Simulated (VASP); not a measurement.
## Zn2CdSe3 (an interface model): single point with PBEsol

System: Zn2CdSe3 (an interface model).

```
Zn Cd Se
1.0
     3.97661    0.00000    0.00000
    -1.98830    3.44384    0.00000
     0.00000    0.00000   20.56346
Zn Cd Se
4 2 6
Direct
  0.33333 0.66667 0.99744
  0.33333 0.66667 0.31518
  0.66667 0.33333 0.15630
  0.66667 0.33333 0.47369
  0.33333 0.66667 0.64767
  0.66667 0.33333 0.83025
  0.33333 0.66667 0.11594
  0.33333 0.66667 0.43368
  0.33333 0.66667 0.77389
  0.66667 0.33333 0.27479
  0.66667 0.33333 0.59166
  0.66667 0.33333 0.95706
```

```
Program             : VASP 6.6.1
Task                : single point
Functional          : PBEsol
Potentials or basis : VASP PAW PBE potentials, release 64 (Zn, Cd, Se)
Cutoff              : 400 eV
k mesh              : 6 × 6 × 1
Occupations         : fermi-dirac, width 0.05 eV
Spin                : no spin polarisation
```

```
Pressure               : 1.8 GPa
Largest force          : 0.036 eV/Å
Band gap on the k mesh : 0.57 eV
```

Forces in eV/Å, atoms in the order of the input:
```
Zn   0.000  0.000  0.009
Zn   0.000  0.000  0.010
Zn   0.000  0.000  0.008
Zn   0.000  0.000  0.004
Cd   0.000  0.000  0.019
Cd   0.000  0.000  0.021
Se   0.000  0.000 -0.007
Se   0.000  0.000 -0.008
Se   0.000  0.000 -0.019
Se   0.000  0.000 -0.009
Se   0.000  0.000 -0.036
Se   0.000  0.000  0.008
```

Stress tensor (GPa, compression positive):
```
2.65 0.00 0.00
0.00 2.65 0.00
0.00 0.00 0.01
```

Levels at points of the mesh, in eV from the valence-band top:
```csv
k point,band 52,band 53,band 54,band 55,band 56,band 57
"(0.00, 0.00, 0.00)",-0.36,0.00,0.00,0.57,1.89,2.06
"(0.50, 0.00, 0.00)",-1.57,-1.44,-0.91,2.01,2.09,2.56
```

Wall time 2.9 min on 1 thread of Intel Xeon 8481C (shared host), peak memory 0.36 GiB.

Caveat: semilocal functionals underestimate gaps, and a narrow one can read as zero; the PAW data sets were made with another functional, which shifts forces and pressure a little.
